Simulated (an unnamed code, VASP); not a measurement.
## BAs: VASP beside the unnamed code

```
B As
1.0
     0.00000    2.58327    2.48759
     2.58327    0.00000    2.48759
     2.58327    2.58327    0.00000
B As
1 1
Cartesian
  0.0000 0.0000 0.0000
  3.8749 3.8749 3.7314
```

Change from the starting cell: strain +0.080 along x and y, +0.040 along z, atoms carried along.

Alike in both runs: task single point; functional r2SCAN; k mesh 10 × 10 × 10; occupations gaussian, width 0.05 eV; no spin polarisation.

|  | VASP | unnamed code |
| --- | --- | --- |
| version | VASP 6.6.1 | unnamed code |
| potentials or method | VASP PAW PBE potentials, release 64 (B, As) | scalar-relativistic, plane waves, PAW |
| plane-wave cutoff (eV) | 520 | 500 |
| valence electrons in the cell | 8 | 18 |

|  | VASP | unnamed code | unnamed code less VASP |
| --- | --- | --- | --- |
| gap on the k mesh at the Fermi level (eV) | 1.04 | 1.03 | -0.005 |
| least direct gap on the mesh (eV) | 2.44 | 2.43 | -0.014 |
| pressure (GPa) | -18.2 | -18.2 | +0.01 |
| traceless stress, the component that is largest in VASP (GPa) | 4.29 | 4.29 | 0.000 |

VASP's potentials were made for PBE, not for r2SCAN. VASP's potentials hold 8 valence electrons a cell and the unnamed code's 18, so a difference there can come from the potentials and not from the codes.

How long it took:

|  | VASP | unnamed code |
| --- | --- | --- |
| wall time | not given | 5.6 s |
| run on | 1 core | 2 threads |
| processor | AMD EPYC 7R13 (Zen 3) | Intel Xeon Platinum 8259CL (Skylake/Cascade Lake) |
| launch command | `mpirun -np 1 vasp_std > vasp.out` | `dft run input.yaml --threads 2 --pin off --max-ram 5120MiB --backend cpu --events-out ev --progress --plain --runs-dir out` |

Each time is that of a single run on a shared host, so it is rough. A run may also have computed things that aren't shown. The unnamed code was a development build. These times show the scale of the cost.
